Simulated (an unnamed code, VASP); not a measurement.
One calculation of Ca2Se, two programs

INCAR

```
SYSTEM = Ca2Se
PREC = Accurate
ENCUT = 600
EDIFF = 1E-6
ISMEAR = 0
SIGMA = 0.1
LREAL = .FALSE.
LASPH = .TRUE.
NELM = 100
ALGO = Normal
ISIF = 3
LWAVE = .FALSE.
LCHARG = .FALSE.
GGA = PE
IBRION = 2
NSW = 90
EDIFFG = -0.04
```

Contents of KPOINTS:

```
Automatic mesh
0
G
  4 4 4
  0 0 0
```

The input POSCAR:

```
Ca2Se
1.0
    0.0000000000      4.1882590500      4.1882590500
    4.1882590500      0.0000000000      4.1882590500
    4.1882590500      4.1882590500      0.0000000000
Ca Se
4 2
Direct
    0.1250000000      0.1250000000      0.1250000000
    0.6250000000      0.1250000000      0.1250000000
    0.1250000000      0.1250000000      0.6250000000
    0.1250000000      0.6250000000      0.1250000000
    0.5000000000      0.5000000000      0.5000000000
    0.7500000000      0.7500000000      0.7500000000
```

Input for the unnamed code:

```yaml
crystal:
  lattice:
    - [0.0, 4.18825905, 4.18825905]
    - [4.18825905, 0.0, 4.18825905]
    - [4.18825905, 4.18825905, 0.0]
  atoms:
    - { symbol: Ca, position: [0.125, 0.125, 0.125] }
    - { symbol: Ca, position: [0.625, 0.125, 0.125] }
    - { symbol: Ca, position: [0.125, 0.125, 0.625] }
    - { symbol: Ca, position: [0.125, 0.625, 0.125] }
    - { symbol: Se, position: [0.5, 0.5, 0.5] }
    - { symbol: Se, position: [0.75, 0.75, 0.75] }
basis:
  ecutwfc: 420
kpoints:
  mp_grid: { grid: [4, 4, 4] }
hamiltonian:
  xc: pbe
scf:
  occupations: { method: gaussian, width: 0.1 }
  lower_state_search: "off"
output:
  forces: true
  stress: true
  eigenvalues: true
relax:
  adjacent_minimum: "off"
  f_tol: 0.04
  max_steps: 70
  cell: { stress_tol: 0.4 }
```

Change from the starting cell: species swapped into the TmPt2 type (Fd-3m, No. 227).

Alike in both runs: task relaxation of cell and atoms; functional PBE; k mesh 4 × 4 × 4; occupations gaussian, width 0.1 eV; no spin polarisation.

|  | VASP | unnamed code |
| --- | --- | --- |
| version | VASP 6.6.1 | unnamed code |
| potentials or method | VASP PAW PBE potentials, release 64 (Ca_sv, Se), cutoff 600 eV | scalar-relativistic, plane waves, PAW |
| valence electrons in the cell | 52 | 72 |

|  | VASP | unnamed code | unnamed code less VASP |
| --- | --- | --- | --- |
| gap on the k mesh at the Fermi level, each at its own relaxed structure (eV) | none | none | - |
| relaxed volume (Å³/atom) | 32.09 | 31.74 | -0.355 |
| relaxed cell length with the largest relative difference (Å) | 6.482 | 6.458 | -0.0240 |

A gap of «none» marks a metal or a gap that the smearing closes. VASP's potentials hold 52 valence electrons a cell and the unnamed code's 72, so a difference there can come from the potentials and not from the codes.

Noted on VASP's run: the volume moved by over 15 %.

Cost of the runs:

- unnamed code: 10 s of wall time on 1 thread of an Intel Xeon Platinum 8488C (Sapphire Rapids), started by `dft run input.yaml --threads 1 --pin off --max-ram 2560MiB --backend cpu --events-out ev --progress --plain --runs-dir out`.

Each time is that of a single run on a shared host, so it is rough. The unnamed code's time covers its whole relaxation, of 4 steps. The unnamed code was a development build.
